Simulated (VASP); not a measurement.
Input of a VASP 6.6.1 run:

INCAR

```
  PREC = Accurate
  ENCUT = 600
  EDIFF = 1E-8
  ISMEAR = -1
  SIGMA = 0.05
  LREAL = False
  LASPH = True
  NELM = 120
  ALGO = Normal
  ISIF = 3
  LWAVE = False
  LCHARG = False
  NBANDS = 16
  IBRION = 6
  NFREE = 2
  POTIM = 0.015
  NSW = 1
  GGA_COMPAT = False
```

File KPOINTS:

```
regular mesh
0
Gamma
  7 7 7
```

POSCAR

```
ZnO
1.0
    2.6882100000      0.0000000000      0.0000000000
    0.0000000000      2.6882100000      0.0000000000
    0.0000000000      0.0000000000      2.6882100000
Zn O
1 1
Direct
    0.0000000000      0.0000000000      0.0000000000
    0.5000000000      0.5000000000      0.5000000000
```

Potentials or basis: VASP PAW LDA potentials, release 64 (Zn, O).

Run with:

```console
$ cat potpaw_LDA.64/Zn/POTCAR potpaw_LDA.64/O/POTCAR > POTCAR
$ mpirun -np 1 vasp_std > vasp.out
```

**Question.** Predict the elastic constants C11, C12, C44.

**Answer.** 384, 15, -72 GPa.

**Question.** What does it give for the Voigt bulk modulus?

**Answer.** 138 GPa.

**Question.** Predict the highest phonon frequency at Γ, LO-TO splitting left out.

**Answer.** 0 cm⁻¹.

Phonon frequencies in cm⁻¹ (negative: imaginary):
```csv
q point,frequencies
"(0.000, 0.000, 0.000)",-176 -176 -176 0 0 0
```

Note on the elastic constants: the cell is under a tension of 13.7 GPa (a pressure of −13.7 GPa), the mean of the first three numbers on the first "in kB" line of OUTCAR. With IBRION = 6, VASP's tables follow a convention in which the nine constants of the upper-left block (C11, C12, …, C33) lack the cell's pressure, while stability, moduli and sound speeds follow from the slopes of stress against strain, which include it. So 13.7 GPa was taken from those nine, and the others, such as C44, are unchanged. That makes C11 384 GPa in place of 398, and the Voigt bulk modulus 138 GPa in place of 151.

Caveat: the cell is under stress, which shifts elastic constants; some modes are imaginary; the elastic tensor has a negative eigenvalue, so either the cell is unstable as it stands or the mesh is too thin.

The LDA elastic-constant run behind this (2 atoms in its input) took 8.5 min on one MPI rank of AMD EPYC 7571. The host was shared, so the time is rough.
